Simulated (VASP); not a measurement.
Crystal: Tm3BF.

```
Tm B F
1.0
     4.92003    0.00000    0.00000
     0.00000    4.92003    0.00000
     0.00000    0.00000    5.03941
Tm B F
3 1 1
Direct
  0.50000 0.00000 0.00000
  0.50000 0.50000 0.50000
  0.00000 0.50000 0.00000
  0.50000 0.50000 0.00000
  0.00000 0.00000 0.00000
```

Base run:

| Property | Result |
| --- | --- |
| Program | VASP 6.6.1 |
| Functional | PBE |
| Dispersion | D3(BJ) |
| Potentials or basis | VASP PAW PBE potentials, release 64 (Tm_3, B, F), 4f in core |
| Cutoff | 600 eV |
| k mesh | 8 × 8 × 8 |
| Occupations | gaussian, width 0.1 eV |
| Spin | no spin polarisation |

Its results: band gap on the k mesh zero (an odd number of electrons rules out a gap without spin polarisation); pressure -1.0 GPa.

Task: The run is repeated on the same cell with these changes: dispersion from D3(BJ) to none; k mesh from 8 × 8 × 8, through Γ to 8 × 8 × 8, shifted. What comes out?

Result: Band gap on the k mesh zero (an odd number of electrons rules out a gap without spin polarisation); pressure 0.4 GPa.

Several settings changed at once.

Caveats: spin-orbit coupling is left out, which moves the levels of the heavy elements; the 4f electrons are frozen in the core, so they carry no moment and show no levels; an odd number of electrons without spin polarisation forces a metal; a magnetic or distorted state may lie lower; the run has no spin polarisation; three body term missing (at least some runs).

Wall time of the runs with 5 atoms in the input: PBE single point, 62 s; PBE+D3(BJ) single point, 2.1 min. They ran on one MPI rank of Intel Xeon 6975P-C (Granite Rapids). Launch command: `mpirun -np 1 vasp_std > vasp.out`. Each time covers all that its run computed. The hosts were shared with other jobs.
